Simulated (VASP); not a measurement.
# In2SiS (P4/mmm) in VASP: further runs

Runs on In2SiS. Level: PBE. Tasks: single point.

Program: VASP 6.6.1. These are calculated values, not measurements. Logs are shortened: lines on timing, memory, paths and dates and some standing lists are left out, and cuts for length are marked.

## (1) The cell of the first run

The structure is tetragonal, space group P4/mmm (No. 123). The conventional cell has a = 3.700 Å, b = 3.700 Å, c = 7.937 Å, α = 90.00°, β = 90.00°, γ = 90.00°. Within 3.2 Å of In (site symmetry 4mm) lie 1 S at 2.40 Å and 4 Si at 3.05 Å and 1 In at 3.14 Å. Within 4.0 Å of Si (site symmetry 4/mmm) lie 8 In at 3.05 Å and 4 Si at 3.70 Å. Within 3.2 Å of S (site symmetry 4/mmm) lie 2 In at 2.40 Å.

The cell was generated, and may not be a known phase.

## (2) Single point, PBE

Contents of INCAR:

```
PREC = Accurate
ENCUT = 500
EDIFF = 1E-6
ISMEAR = 0
SIGMA = 0.15
LREAL = False
LASPH = True
NELM = 120
ALGO = Normal
ISIF = 2
LWAVE = False
LCHARG = False
GGA = PE
NBANDS = 26
GGA_COMPAT = False
```

Contents of KPOINTS:

```
Automatic mesh
0
Gamma
  3 3 3
```

Contents of POSCAR:

```
In2SiS
1.0
    3.6996177683      0.0000000000      0.0000000000
    0.0000000000      3.6996177683      0.0000000000
    0.0000000000      0.0000000000      7.9370836528
In Si S
2 1 1
Direct
    0.5000000000      0.5000000000      0.8019077545
    0.5000000000      0.5000000000      0.1980922455
    0.0000000000      0.0000000000      0.0000000000
    0.5000000000      0.5000000000      0.5000000000
```

Potentials or basis: VASP PAW PBE potentials, release 64 (In_d, Si, S).

Started as:

```
> cat potpaw_PBE.64/In_d/POTCAR potpaw_PBE.64/Si/POTCAR potpaw_PBE.64/S/POTCAR > POTCAR
> mpirun -np 1 vasp_std > vasp.out
```

OUTCAR:

```text
PREC = Accurate
   ENCUT = 500
   EDIFF = 1E-6
   ISMEAR = 0
   LREAL = False
   LASPH = True
   NELM = 120
   ISIF = 2
   GGA = PE

 ion  position               nearest neighbor table
   1  0.500  0.500  0.802-   4 2.40   3 3.05   3 3.05   3 3.05   3 3.05   2 3.14
   2  0.500  0.500  0.198-   4 2.40   3 3.05   3 3.05   3 3.05   3 3.05   1 3.14
   3  0.000  0.000  0.000-   1 3.05   2 3.05   1 3.05   2 3.05   1 3.05   2 3.05   1 3.05   2 3.05

   4  0.500  0.500  0.500-   1 2.40   2 2.40

  LATTYP: Found a simple tetragonal cell.
 ALAT       =     3.6996177683
 C/A-ratio  =     2.1453793743

  Lattice vectors:

 A1 = (   3.6996177683,   0.0000000000,   0.0000000000)
 A2 = (   0.0000000000,   3.6996177683,   0.0000000000)
 A3 = (   0.0000000000,   0.0000000000,   7.9370836528)

Analysis of symmetry for initial positions (statically):
=====================================================================
 Subroutine PRICEL returns:
 Original cell was already a primitive cell.

 Routine SETGRP: Setting up the symmetry group for a
 simple tetragonal supercell.

 Subroutine GETGRP returns: Found 16 space group operations
 (whereof 16 operations were pure point group operations)
 out of a pool of 16 trial point group operations.

The static configuration has the point symmetry D_4h.

Analysis of symmetry for dynamics (positions and initial velocities):
=====================================================================
 Subroutine PRICEL returns:
 Original cell was already a primitive cell.

 Routine SETGRP: Setting up the symmetry group for a
 simple tetragonal supercell.

 Subroutine GETGRP returns: Found 16 space group operations
 (whereof 16 operations were pure point group operations)
 out of a pool of 16 trial point group operations.

The dynamic configuration has the point symmetry D_4h.

 Subroutine INISYM returns: Found 16 space group operations
 (whereof 16 operations are pure point group operations),
 and found     1 'primitive' translations

----------------------------------------------------------------------------------------

                                     Primitive cell

  volume of cell :     108.6362

  direct lattice vectors                    reciprocal lattice vectors
     3.699617768  0.000000000  0.000000000     0.270298194  0.000000000  0.000000000
     0.000000000  3.699617768  0.000000000     0.000000000  0.270298194  0.000000000
     0.000000000  0.000000000  7.937083653     0.000000000  0.000000000  0.125990861

  length of vectors
     3.699617768  3.699617768  7.937083653     0.270298194  0.270298194  0.125990861

  position of ions in fractional coordinates (direct lattice)
     0.500000000  0.500000000  0.801907755
     0.500000000  0.500000000  0.198092245
     0.000000000  0.000000000  0.000000000
     0.500000000  0.500000000  0.500000000

  ion indices of the primitive-cell ions
   primitive index   ion index
                 1           1
                 2           2
                 3           3
                 4           4

----------------------------------------------------------------------------------------

 KPOINTS: Automatic mesh

Automatic generation of k-mesh.
 Grid dimensions read from file:
 generate k-points for:    3    3    3

 Generating k-lattice:

  Cartesian coordinates                     Fractional coordinates (reciprocal lattice)
     0.090099398  0.000000000  0.000000000     0.333333333  0.000000000  0.000000000
     0.000000000  0.090099398  0.000000000     0.000000000  0.333333333  0.000000000
     0.000000000  0.000000000  0.041996954     0.000000000  0.000000000  0.333333333

  Length of vectors
     0.090099398  0.090099398  0.041996954

  Shift w.r.t. Gamma in fractional coordinates (k-lattice)
     0.000000000  0.000000000  0.000000000

 Subroutine IBZKPT returns following result:
 ===========================================

 Found      6 irreducible k-points:

 Following reciprocal coordinates:
            Coordinates               Weight
  0.000000  0.000000  0.000000      1.000000
  0.333333  0.000000  0.000000      4.000000
  0.333333  0.333333  0.000000      4.000000
  0.000000  0.000000  0.333333      2.000000
  0.333333  0.000000  0.333333      8.000000
  0.333333  0.333333  0.333333      8.000000
   k-points           NKPTS =      6   k-points in BZ     NKDIM =      6   number of bands    NBANDS=     26
   number of dos      NEDOS =    301   number of ions     NIONS =      4
   total plane-waves  NPLWV =  47040
   dimension x,y,z NGX =    28 NGY =   28 NGZ =   60
   dimension x,y,z NGXF=    56 NGYF=   56 NGZF=  120
   ions per type =               2   1   1
   NGX,Y,Z   is equivalent  to a cutoff of  12.58, 12.58, 12.57 a.u.
   NGXF,Y,Z  is equivalent  to a cutoff of  25.16, 25.16, 25.13 a.u.
 SYSTEM =  unknown system
   PREC   = accura    normal or accurate (medium, high low for compatibility)
   ISTART =      0    job   : 0-new  1-cont  2-samecut
   ICHARG =      2    charge: 1-file 2-atom 10-const
   ISPIN  =      1    spin polarized calculation?
   LNONCOLLINEAR =      F non collinear calculations
   LSORBIT =      F    spin-orbit coupling
   LASPH  =      T    aspherical Exc in radial PAW
   ENCUT  =  500.0 eV  36.75 Ry    6.06 a.u.   6.75  6.75 14.47*2*pi/ulx,y,z
   NELM   =    120;   NELMIN=  2; NELMDL= -5     # of ELM steps
   EDIFF  = 0.1E-05   stopping-criterion for ELM
   LREAL  =      F    real-space projection
   EDIFFG = 0.1E-04   stopping-criterion for IOM
   NSW    =      0    number of steps for IOM
   IBRION =     -1    ionic relax: 0-MD 1-quasi-New 2-CG
   NFREE  =      0    steps in history (QN), initial steepest desc. (CG)
   ISIF   =      2    stress and relaxation
   ISYM   =      2    0-nonsym 1-usesym 2-fastsym
   POTIM  = 0.5000    time-step for ionic-motion
   TEBEG  =    0.0;   TEEND  =   0.0 temperature during run
   PSTRESS=    0.0 pullay stress
   NELECT =      36.0000    total number of electrons
   NUPDOWN=      -1.0000    fix difference up-down
   EMIN   =  10.00;   EMAX   =-10.00  energy-range for DOS
   EFERMI =   0.00;   METHOD = LEGACY
   ISMEAR =     0;   SIGMA  =   0.15  broadening in eV -4-tet -1-fermi 0-gaus
   EFERMI_NEDOS =   21; number of points for ismear=-14 and -15
   IALGO  =     38    algorithm
   IMIX   =      4    mixing-type and parameters
     AMIX     =   0.40;   BMIX     =  1.00
     AMIX_MAG =   1.60;   BMIX_MAG =  1.00
  volume/ion in A,a.u.               =      27.16       183.28
  Fermi-wavevector in a.u.,A,eV,Ry     =   1.132881  2.140834 17.461966  1.283418
  Thomas-Fermi vector in A             =   2.269582
   LORBIT       =      0    0 simple, 1 ext, 2 COOP (PROOUT), +10 PAW based schemes
   GGA     = PE    functional components
   LHFCALC =     F    Hartree Fock is set to
   AEXX    =    0.0000 exact exchange contribution
   IVDW    =     0    specifies the selected vdW correction
   LEPSILON=     F    determine dielectric tensor
   LRPA    =     F    only Hartree local field effects (RPA)
 non-spin polarized calculation
 Gauss-broadening in eV      SIGMA  =   0.15
  energy-cutoff  :      500.00
  volume of cell :      108.64
 maximum number of plane-waves:      2765
 NGX is ok and might be reduce to    28
   NGX = 13   NGY = 13   NGZ = 29

 number of electron      36.0000026 magnetization

 Free energy of the ion-electron system (eV)
  ---------------------------------------------------
  ext. energy  EPLUGINS =         0.00000000
  ---------------------------------------------------
  free energy    TOTEN  =       -12.84608045 eV

  energy without entropy =      -12.78126786  energy(sigma->0) =      -12.81367415

 E-fermi :   4.8071     XC(G=0):  -9.0584

 val. band max:        4.7970537235   @ k =   0.3333   0.3333   0.3333
 cond. band min:       4.8175892949   @ k =   0.3333   0.3333   0.0000
 fundamental gap:      0.0205355713
 Fermi energy:         4.8070612556

 k-point     1 :       0.0000    0.0000    0.0000
  band No.  band energies     occupation
      1     -10.4369      2.00000
      2     -10.0779      2.00000
      3     -10.0566      2.00000
      4     -10.0159      2.00000
      5      -9.9831      2.00000
      6      -9.9831      2.00000
[... 18 lines left out ...]
     25      10.7807      0.00000
     26      12.0825      0.00000

 k-point     2 :       0.3333    0.0000    0.0000
  band No.  band energies     occupation
      1     -10.4121      2.00000
      2     -10.0549      2.00000
      3     -10.0266      2.00000
      4     -10.0060      2.00000
      5      -9.9810      2.00000
      6      -9.9735      2.00000
[... 18 lines left out ...]
     25      10.3557      0.00000
     26      11.5714      0.00000

 k-point     3 :       0.3333    0.3333    0.0000
  band No.  band energies     occupation
      1     -10.3871      2.00000
      2     -10.0555      2.00000
      3     -10.0321      2.00000
      4     -10.0227      2.00000
      5     -10.0041      2.00000
      6      -9.9554      2.00000
[... 18 lines left out ...]
     25      10.6837      0.00000
     26      11.9892      0.00000

 k-point     4 :       0.0000    0.0000    0.3333
  band No.  band energies     occupation
      1     -10.3382      2.00000
      2     -10.1273      2.00000
      3     -10.0777      2.00000
      4     -10.0568      2.00000
      5      -9.9798      2.00000
      6      -9.9798      2.00000
[... 18 lines left out ...]
     25      10.3083      0.00000
     26      12.1422      0.00000

 k-point     5 :       0.3333    0.0000    0.3333
  band No.  band energies     occupation
      1     -10.3139      2.00000
      2     -10.1074      2.00000
      3     -10.0506      2.00000
      4     -10.0028      2.00000
      5      -9.9800      2.00000
      6      -9.9799      2.00000
[... 18 lines left out ...]
     25      10.9963      0.00000
     26      11.7941      0.00000

 k-point     6 :       0.3333    0.3333    0.3333
  band No.  band energies     occupation
      1     -10.2882      2.00000
      2     -10.0696      2.00000
      3     -10.0536      2.00000
      4     -10.0280      2.00000
      5     -10.0202      2.00000
      6     -10.0040      2.00000
[... 18 lines left out ...]
     25      10.7161      0.00000
     26      11.3437      0.00000

------------------------ aborting loop because EDIFF is reached ----------------------------------------

  FORCE on cell =-STRESS in cart. coord.  units (eV):
  Direction    XX          YY          ZZ          XY          YZ          ZX
  --------------------------------------------------------------------------------------
  -------------------------------------------------------------------------------------
  Total        0.0413001      0.0413001      0.1406137      0.0000000     -0.0000000     -0.0000000
  in kB        0.6090980      0.6090980      2.0737840      0.0000000     -0.0000000     -0.0000000
  external PRESSURE =       1.0973267 kB  Pullay stress =       0.0000000 kB

 VOLUME and BASIS-vectors are now :
 -----------------------------------------------------------------------------
  energy-cutoff  :      500.00
  volume of cell :      108.64
      direct lattice vectors                 reciprocal lattice vectors
     3.699617768  0.000000000  0.000000000     0.270298194  0.000000000  0.000000000
     0.000000000  3.699617768  0.000000000     0.000000000  0.270298194  0.000000000
     0.000000000  0.000000000  7.937083653     0.000000000  0.000000000  0.125990861

 POSITION                                       TOTAL-FORCE (eV/Angst)
 -----------------------------------------------------------------------------------
      1.84981      1.84981      6.36481         0.000000      0.000000     -0.032020
      1.84981      1.84981      1.57227         0.000000     -0.000000      0.032020
      0.00000      0.00000      0.00000         0.000000      0.000000      0.000000
      1.84981      1.84981      3.96854         0.000000      0.000000      0.000000
 -----------------------------------------------------------------------------------
    total drift:                                0.000000      0.000000     -0.000000

  FREE ENERGIE OF THE ION-ELECTRON SYSTEM (eV)
  ---------------------------------------------------
  free  energy   TOTEN  =       -12.8460804471 eV

  energy  without entropy=      -12.7812678587  energy(sigma->0) =      -12.81367415
```

It took 25 s on 1 thread of Intel Xeon 8259CL, shared host; peak memory 0.21 GiB.

Results:

```
Free energy            : -12.8461 eV
Pressure               : 0.1 GPa
Largest force          : 0.032 eV/Å
Band gap on the k mesh : zero (bands 18 and 19 overlap by 0.40 eV)
```

Forces on the atoms (eV/Å):
```
In   0.000  0.000 -0.032
In   0.000  0.000  0.032
Si   0.000  0.000  0.000
S    0.000  0.000  0.000
```

Stress tensor (GPa, compression positive):
```
0.06 0.00 0.00
0.00 0.06 0.00
0.00 0.00 0.21
```

Levels at points of the mesh, in eV from the Fermi level:
| k point | band 14 | band 15 | band 16 | band 17 | band 18 | band 19 | band 20 | band 21 |
| --- | --- | --- | --- | --- | --- | --- | --- | --- |
| (0.00, 0.00, 0.00) | -2.26 | -1.56 | -0.71 | -0.71 | 0.39 | 0.39 | 1.76 | 3.99 |

Caveat: the k points lie up to 0.57 Å⁻¹ apart; semilocal functionals underestimate gaps, and a narrow one can read as zero; spin-orbit coupling is left out, which moves the levels of the heavy elements.

## (3) Single point, PBE

This run uses another cell than the first one, of 21.56 Å³/atom.

Contents of INCAR:

```
PREC = Accurate ; ENCUT = 500
EDIFF = 1E-6 ; ISMEAR = 0
SIGMA = 0.15 ; LREAL = False
LASPH = True ; NELM = 120
ALGO = Normal ; ISIF = 2
LWAVE = False ; LCHARG = False
GGA = PE ; NBANDS = 26
GGA_COMPAT = False
```

Contents of KPOINTS:

```
regular mesh
0
Gamma
  3 3 4
```

Contents of POSCAR:

```
In2SiS
1.0
    4.9812046427      0.0000000000      0.0000000000
    0.0000000000      4.9812046427      0.0000000000
    0.0000000000      0.0000000000      3.4752566386
In Si S
2 1 1
Direct
    0.0000000000      0.5000000000      0.5000000000
    0.5000000000      0.0000000000      0.5000000000
    0.0000000000      0.0000000000      0.0000000000
    0.5000000000      0.5000000000      0.0000000000
```

Potentials or basis: VASP PAW PBE potentials, release 64 (In_d, Si, S).

Started as:

```
> cat potpaw_PBE.64/In_d/POTCAR potpaw_PBE.64/Si/POTCAR potpaw_PBE.64/S/POTCAR > POTCAR
> mpirun -np 1 vasp_std > vasp.out
```

OUTCAR:

```text
PREC = Accurate
   ENCUT = 500
   EDIFF = 1E-6
   ISMEAR = 0
   LREAL = False
   LASPH = True
   NELM = 120
   ISIF = 2
   GGA = PE

 ion  position               nearest neighbor table
   1  0.000  0.500  0.500-   3 3.04   4 3.04   3 3.04   4 3.04   3 3.04   3 3.04   4 3.04   4 3.04
                             2 3.52   2 3.52   2 3.52   2 3.52
   2  0.500  0.000  0.500-   3 3.04   4 3.04   3 3.04   4 3.04   4 3.04   4 3.04   3 3.04   3 3.04
                             1 3.52   1 3.52   1 3.52   1 3.52
   3  0.000  0.000  0.000-   1 3.04   2 3.04   1 3.04   2 3.04   1 3.04   1 3.04   2 3.04   2 3.04

[... 446 lines left out ...]
  --------------------------------------------------------------------------------------
  -------------------------------------------------------------------------------------
  Total       -0.1411730     -0.1411730     -0.0804863      0.0000000     -0.0000000      0.0000000
  in kB       -2.6230495     -2.6230495     -1.4954672      0.0000000     -0.0000000      0.0000000
  external PRESSURE =      -2.2471887 kB  Pullay stress =       0.0000000 kB

 VOLUME and BASIS-vectors are now :
 -----------------------------------------------------------------------------
  energy-cutoff  :      500.00
  volume of cell :       86.23
      direct lattice vectors                 reciprocal lattice vectors
     4.981204643  0.000000000  0.000000000     0.200754651  0.000000000  0.000000000
     0.000000000  4.981204643  0.000000000     0.000000000  0.200754651  0.000000000
     0.000000000  0.000000000  3.475256639     0.000000000  0.000000000  0.287748533

 POSITION                                       TOTAL-FORCE (eV/Angst)
 -----------------------------------------------------------------------------------
      0.00000      2.49060      1.73763         0.000000      0.000000      0.000000
      2.49060      0.00000      1.73763         0.000000      0.000000      0.000000
      0.00000      0.00000      0.00000         0.000000      0.000000      0.000000
      2.49060      2.49060      0.00000         0.000000      0.000000      0.000000
 -----------------------------------------------------------------------------------
    total drift:                                0.000000      0.000000      0.000000

  FREE ENERGIE OF THE ION-ELECTRON SYSTEM (eV)
  ---------------------------------------------------
  free  energy   TOTEN  =       -13.9244231114 eV

  energy  without entropy=      -13.9015633772  energy(sigma->0) =      -13.91299324
```

stdout:

```text
POSCAR found type information on POSCAR InSiS
 POSCAR found :  3 types and       4 ions
 scaLAPACK will be used
 LDA part: xc-table for (Slater+PW92), standard interpolation
 POSCAR, INCAR and KPOINTS ok, starting setup
 FFT: planning ... GRIDC
 FFT: planning ... GRID_SOFT
 FFT: planning ... GRID
 WAVECAR not read
 entering main loop
```

Run time: 15 s. Hardware: 1 thread of Intel Xeon 8259CL, shared host; peak memory 0.18 GiB.

What came out:

```
Free energy            : -13.9244 eV
Pressure               : -0.2 GPa
Band gap on the k mesh : zero (bands 18 and 19 overlap by 2.32 eV)
```

Levels at points of the mesh, in eV from the Fermi level:
```tsv
k point	band 14	band 15	band 16	band 17	band 18	band 19	band 20	band 21	band 22	band 23
(0.00, 0.00, 0.00)	-4.49	-3.69	-1.17	-1.09	-0.72	-0.72	2.05	4.89	5.00	6.60
(0.00, 0.00, 0.50)	-2.34	-2.34	-2.13	-0.80	-0.02	0.08	0.08	1.29	1.29	2.81
```

Caveat: the k points lie up to 0.45 Å⁻¹ apart, too coarse for converged energies and pressures of a metal; spin-orbit coupling is left out, which moves the levels of the heavy elements.

The gap in the log of VASP goes by the Fermi energy; the results here count the filled bands.